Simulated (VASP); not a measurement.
The system is CdTe.

```
Cd Te
1.0
     0.00000    3.30956    3.30956
     3.30956    0.00000    3.30956
     3.30956    3.30956    0.00000
Cd Te
1 1
Direct
  0.00000 0.00000 0.00000
  0.25000 0.25000 0.25000
```

Base run:

```yaml
Program: VASP 6.6.1
Functional: PBE
Potentials_or_basis: VASP PAW PBE potentials, release 64 (Cd, Te)
Cutoff: 500 eV
k_mesh: 6 × 6 × 6
Occupations: gaussian, width 0.05 eV
Spin: no spin polarisation
```

Its results: band gap on the k mesh 0.58 eV; pressure 0.1 GPa.

Problem. The run is repeated on the same cell with these changes: functional from PBE to r2SCAN; cutoff from 500 eV to 550 eV; k mesh from 6 × 6 × 6 to 10 × 10 × 10. What comes out?

Solution. Band gap on the k mesh 1.07 eV; pressure -1.0 GPa.

Several settings changed at once.

Caveats: spin-orbit coupling is left out, which moves the levels of the heavy elements; semilocal functionals underestimate gaps, and a narrow one can read as zero (at least some runs); the PAW data sets were made with another functional, which shifts forces and pressure a little (at least some runs).

Wall time of the runs with 2 atoms in the input: PBE single point, 16 s; r2SCAN single point, 2.7 min. They ran on one MPI rank of Intel Xeon 8481C. Launch command: `mpirun -np 1 vasp_std > vasp.out`. Each time covers all that its run computed. The hosts were shared, so the times are rough.
